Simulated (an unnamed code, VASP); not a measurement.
**One calculation of PbS, two programs**

The input INCAR:

```
PREC     = Accurate       # precision mode
ENCUT    = 520            # plane-wave cutoff, eV
EDIFF    = 1E-8           # SCF threshold, eV
ISMEAR   = -1             # smearing method
SIGMA    = 0.01           # smearing width, eV
LREAL    = F              # projectors in reciprocal space
LASPH    = T              # aspherical terms in the spheres
NELM     = 100            # most SCF steps
ALGO     = Normal         # electronic algorithm
ISIF     = 2              # what is computed and relaxed
LWAVE    = F              # write WAVECAR
LCHARG   = F              # write CHGCAR
GGA      = PS             # functional
LEFG     = T            
NBANDS   = 28             # bands
```

Contents of KPOINTS:

```
regular mesh
0
Gamma
  7 7 3
```

Contents of POSCAR:

```
PbS
1.0
    2.9405000000     -2.9000000000      0.0000000000
    2.9405000000      2.9000000000      0.0000000000
   -1.0800500000      0.0000000000     11.4751042000
Pb S
2 2
Direct
    0.7756000000      0.7756000000      0.6363800000
    0.2244000000      0.2244000000      0.3636200000
    0.2684000000      0.2684000000      0.5986000000
    0.7316000000      0.7316000000      0.4014000000
```

Input for the unnamed code:

```yaml
crystal:
  lattice:
    - [2.9405, -2.9, 0.0]
    - [2.9405, 2.9, 0.0]
    - [-1.08005, 0.0, 11.4751042]
  atoms:
    - { symbol: Pb, position: [0.7756, 0.7756, 0.63638] }
    - { symbol: Pb, position: [0.2244, 0.2244, 0.36362] }
    - { symbol: S, position: [0.2684, 0.2684, 0.5986] }
    - { symbol: S, position: [0.7316, 0.7316, 0.4014] }
kpoints:
  mp_grid: { grid: [7, 7, 3] }
scf:
  occupations: { method: fermi_dirac, width: 0.01 }
hamiltonian:
  xc: pbesol
  pseudopotentials: { kind: paw }
output:
  forces: true
  stress: true
  eigenvalues: true
  efg: { contact_densities: true }
  write_density: true
  write_potential: true
  elf: true
  volumetric_format: npy
```

Change from the starting cell: zz strain of -2 %, PAW files.

Alike in both runs: task electric field gradients; functional PBEsol; k mesh 7 × 7 × 3; occupations fermi-dirac, width 0.01 eV; no spin polarisation.

|  | VASP | unnamed code |
| --- | --- | --- |
| version | VASP 6.6.1 | unnamed code |
| potentials or method | VASP PAW PBE potentials, release 64 (Pb_d, S) | PAW with the unnamed code's default frozen-core files, scalar-relativistic |
| plane-wave cutoff (eV) | 520 | 420 |
| valence electrons in the cell | 40 | 40 |

```csv
,VASP,unnamed code,unnamed code less VASP
gap on the k mesh at the Fermi level (eV),1.37,1.37,+0.002
rms of the force components (eV/Å),0.184,0.184,-0.0001
size of Vzz on the site where it differs most (V/Å²),197.0,191.8,-5.27
```

VASP's potentials were made for PBE, not for PBEsol. Atom by atom the forces differ by 0.001 eV/Å (rms over components). The functional is the same, so the differences come from potentials, cutoffs and numerics. The unnamed code's warnings: xc potential rough in thin density.

Spin-orbit coupling is off throughout.

How long it took:

- unnamed code: 23 s of wall time on 1 thread of an Arm Neoverse V1, started by `dft run input.yaml --threads 1 --pin off --max-ram 6144MiB --backend cpu --events-out ev --progress --plain --runs-dir out`.

Each time is that of a single run on a host shared with other jobs, which can slow it. A run may also have computed things that aren't shown. The unnamed code was a development build. These times show the scale of the cost.
